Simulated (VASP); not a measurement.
Here is a VASP 6.6.1 calculation.

The input INCAR:

```
SYSTEM = CsCl
  PREC = Accurate
  ENCUT = 500
  EDIFF = 1E-6
  ISMEAR = -1
  SIGMA = 0.02
  LREAL = .FALSE.
  LASPH = .TRUE.
  NELM = 120
  ALGO = Normal
  ISIF = 2
  LWAVE = .FALSE.
  LCHARG = .FALSE.
  GGA = PE
  NBANDS = 15
  GGA_COMPAT = .FALSE.
```

KPOINTS

```
Automatic mesh
0
G
  6 6 6
  0 0 0
```

POSCAR

```
CsCl
1.0
    0.0000000000      3.7662089423      4.1279019872
    3.7662089423      0.0000000000      4.1279019872
    3.7662089423      3.7662089423      0.0000000000
Cs Cl
1 1
Direct
    0.0000000000      0.0000000000      0.0000000000
    0.2500000000      0.2500000000      0.2500000000
```

Potentials or basis: VASP PAW PBE potentials, release 64 (Cs_sv, Cl).

Command:

```console
$ cat potpaw_PBE.64/Cs_sv/POTCAR potpaw_PBE.64/Cl/POTCAR > POTCAR
$ mpirun -np 1 vasp_std > vasp.out
```

Predict the pressure.

0.1 GPa.

Estimate the band gap on the k mesh.

4.33 eV (least direct gap 4.58 eV).

Stress tensor (GPa, compression positive):
```
0.17 0.00 0.00
0.00 0.17 0.00
0.00 0.00 0.07
```

Caveat: the cell differs from its parent crystal (epitaxial xy strain -3.6%); spin-orbit coupling is left out, which moves the levels of the heavy elements. A k mesh can miss the band edges.

Run time: the PBE single point behind this (2 atoms in its input) took 1.9 min on one MPI rank of AMD EPYC 7R13. The host was shared with other jobs, which can slow a run.
